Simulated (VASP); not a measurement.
Wanted: the native input for a VASP 6.6.1 run.

* Task: single point
* Functional: LDA
* Potentials or basis: VASP PAW LDA potentials, release 64 (Si, W_sv)
* Cutoff: 500 eV
* k mesh: 6 × 6 × 6
* Occupations: gaussian, width 0.1 eV
* Spin: no spin polarisation
* Dipole correction: no
* Further INCAR settings: ALGO = Normal; EDIFF = 1e-06; NBANDS = 31

The structure of SiW3 lies in POSCAR:

```
SiW3
1.0
   -2.6061700000      2.6061700000      2.6061700000
    2.6061700000     -2.6061700000      2.6061700000
    2.6061700000      2.6061700000     -2.6061700000
Si W
1 3
Direct
    0.0000000000      0.0000000000      0.0000000000
    0.5000000000      0.5000000000      0.0000000000
    0.5000000000      0.0000000000      0.5000000000
    0.0000000000      0.5000000000      0.5000000000
```

The input as run:

INCAR

```
SYSTEM = SiW3
ALGO = Normal
EDIFF = 1E-6
ENCUT = 500
GGA_COMPAT = .FALSE.
ISIF = 2
ISMEAR = 0
LASPH = .TRUE.
LCHARG = .FALSE.
LREAL = .FALSE.
LWAVE = .FALSE.
NBANDS = 31
NELM = 120
PREC = Accurate
SIGMA = 0.1
```

KPOINTS

```
k-points
0
G
  6 6 6
  0 0 0
```

Potentials or basis: VASP PAW LDA potentials, release 64 (Si, W_sv).

Run with:

```console
$ cat potpaw_LDA.64/Si/POTCAR potpaw_LDA.64/W_sv/POTCAR > POTCAR
$ mpirun -np 1 vasp_std > vasp.out
```

Results of the run:

```
Pressure               : -8.4 GPa
Band gap on the k mesh : zero (bands 23 and 24 overlap by 1.48 eV)
```

Caveat: the cell stands under tension; spin-orbit coupling is left out, which moves the levels of the heavy elements.

It took 38 s on 1 thread of Intel Xeon 8481C, with other jobs on the host, peak memory 0.18 GiB.
